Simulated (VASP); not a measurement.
Set up this calculation in VASP 6.6.1, as the native input.

```yaml
Task: G0W0 quasiparticle levels
Functional: PBE
Potentials_or_basis: VASP PAW PBE potentials, release 64 (Mg_GW, O_GW)
Cutoff: 500 eV
k_mesh: 2 × 2 × 2
Occupations: gaussian, width 0.01 eV
Spin: no spin polarisation
Dipole_correction: no
GW_scheme: G0W0
GW_iterations: 1
Cutoff_of_the_response_function: 200
Frequency_points: 48
Empty_bands: 502
Further_INCAR_settings: ALGO = EVGW0; EDIFF = 1e-08; NBANDS = 506
```

The system is MgO.

```
Mg O
1.0
     0.00000    2.10550    2.10550
     2.10550    0.00000    2.10550
     2.10550    2.10550    0.00000
Mg O
1 1
Direct
  0.00000 0.00000 0.00000
  0.50000 0.50000 0.50000
```

The input as run:

POSCAR

```
MgO
1.0
    0.0000000000      2.1055000000      2.1055000000
    2.1055000000      0.0000000000      2.1055000000
    2.1055000000      2.1055000000      0.0000000000
Mg O
1 1
Direct
    0.0000000000      0.0000000000      0.0000000000
    0.5000000000      0.5000000000      0.5000000000
```

INCAR.step1

```
  PREC = Accurate
  ENCUT = 500
  EDIFF = 1E-8
  ISMEAR = 0
  SIGMA = 0.01
  LREAL = F
  LASPH = T
  NELM = 80
  ALGO = Normal
  LWAVE = T
  LCHARG = F
  GGA = PE
```

INCAR.step2

```
  PREC = Accurate
  ENCUT = 500
  EDIFF = 1E-8
  ISMEAR = 0
  SIGMA = 0.01
  LREAL = F
  LASPH = T
  NELM = 1
  ALGO = Exact
  LWAVE = T
  LCHARG = F
  GGA = PE
  NBANDS = 506
  LOPTICS = T
  ISTART = 1
```

INCAR.step3

```
  PREC = Accurate
  ENCUT = 500
  EDIFF = 1E-8
  ISMEAR = 0
  SIGMA = 0.01
  LREAL = F
  LASPH = T
  ALGO = EVGW0
  LWAVE = F
  LCHARG = F
  GGA = PE
  NELMGW = 1
  NBANDS = 506
  ENCUTGW = 200
  NOMEGA = 48
  PRECFOCK = Fast
  ISTART = 1
  NBANDSGW = 12
```

KPOINTS

```
regular mesh
0
Gamma
  2 2 2
```

Potentials or basis: VASP PAW PBE potentials, release 64 (Mg_GW, O_GW).

Run with:

```sh
$ cat potpaw_PBE.64/Mg_GW/POTCAR potpaw_PBE.64/O_GW/POTCAR > POTCAR
$ cp INCAR.step1 INCAR
$ mpirun -np 1 vasp_std > vasp.out
$ cp INCAR.step2 INCAR
$ mpirun -np 1 vasp_std > vasp.out
$ cp INCAR.step3 INCAR
$ mpirun -np 1 vasp_std > vasp.out
```

Results of the run:

The quasiparticle gap is 6.66 eV, the least direct quasiparticle gap is 6.66 eV and the band gap of the starting levels on the mesh is 4.48 eV. The least direct gap of the starting levels on the mesh is 4.48 eV.

Caveat: the k points lie up to 1.29 Å⁻¹ apart, too coarse for converged energies, forces and pressures; bands, screening cutoff and mesh are small and nothing is extrapolated, so the quasiparticle values aren't converged.

It took 17 s on 1 thread of Intel(R) Xeon(R) 6975P-C (Granite Rapids), with other jobs on the host, peak memory 0.17 GiB.
